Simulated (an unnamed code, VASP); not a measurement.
**WSeS: VASP beside the unnamed code**

Contents of INCAR:

```
SYSTEM = WSeS
  PREC = Accurate
  ENCUT = 400
  EDIFF = 1E-6
  ISMEAR = 0
  SIGMA = 0.04
  LREAL = .False.
  LASPH = .True.
  NELM = 120
  ALGO = Normal
  ISIF = 2
  LWAVE = .False.
  LCHARG = .True.
  LDIPOL = .True.
  IDIPOL = 3
  DIPOL = 0.5 0.5 0.625
  GGA = PS
  IVDW = 12
  LELF = .True.
  LVHAR = .True.
  LVACPOTAV = .True.
  NBANDS = 20
  GGA_COMPAT = .False.
  NELMDL = -8
```

KPOINTS

```
regular mesh
0
Gamma
  12 12 1
  0 0 0
```

Contents of POSCAR:

```
WSeS
1.0
    3.1524280129      0.0000000000      0.0000000000
   -1.5762140065      2.7300827428      0.0000000000
    0.0000000000      0.0000000000     24.5400000000
Se W S
1 1 1
Direct
    0.0000000000      0.0000000000      0.5569069874
    0.3333333333      0.6666666667      0.6269780004
    0.0000000000      0.0000000000      0.6901863813
```

Input for the unnamed code:

```yaml
crystal:
  lattice:
    - [3.1524280129, 0.0, 0.0]
    - [-1.5762140065, 2.7300827428, 0.0]
    - [0.0, 0.0, 24.54]
  atoms:
    - { symbol: Se, position: [0.0, 0.0, 0.5569069874] }
    - { symbol: W, position: [0.3333333333, 0.6666666667, 0.6269780004] }
    - { symbol: S, position: [0.0, 0.0, 0.6901863813] }
basis:
  ecutwfc: 420
kpoints:
  mp_grid: { grid: [12, 12, 1] }
hamiltonian:
  xc: pbesol
  dispersion: d3bj
scf:
  occupations: { method: gaussian, width: 0.04 }
  n_extra_bands: 7
  max_iter: 160
output:
  forces: true
  eigenvalues: true
  write_density: true
  write_potential: true
  elf: true
  volumetric_format: npy
efield:
  axis: 3
  dipole_correction: true
```

Alike in both runs: task single point; functional PBEsol; dispersion D3(BJ); k mesh 12 × 12 × 1; occupations gaussian, width 0.04 eV; no spin polarisation.

```csv
,VASP,unnamed code
version,VASP 6.6.1,unnamed code
potentials or method,"VASP PAW PBE potentials, release 64 (Se, W_sv, S), cutoff 400 eV","scalar-relativistic, plane waves, PAW"
valence electrons in the cell,26,36
```

```csv
,VASP,unnamed code,unnamed code less VASP
gap on the k mesh at the Fermi level (eV),1.76,1.75,-0.001
least direct gap on the mesh (eV),2.08,2.08,0.000
rms of the force components (eV/Å),0.064,0.037,-0.0271
```

VASP's potentials were made for PBE, not for PBEsol. Atom by atom the forces differ by 0.028 eV/Å (rms over components). VASP's potentials hold 26 valence electrons a cell and the unnamed code's 36, so a difference there can come from the potentials and not from the codes. The unnamed code's warnings: xc potential rough in thin density.

Neither program's run includes spin-orbit coupling.

Run times:

- unnamed code: 4.8 s of wall time on 2 threads of an Intel Xeon Platinum 8488C (Sapphire Rapids), started by `dft run input.yaml --threads 2 --pin off --max-ram 5120MiB --backend cpu --events-out ev --progress --plain --runs-dir out`.

Each run was timed once on a shared host, so it is rough. A time includes anything else that the run computed. The unnamed code was a development build.
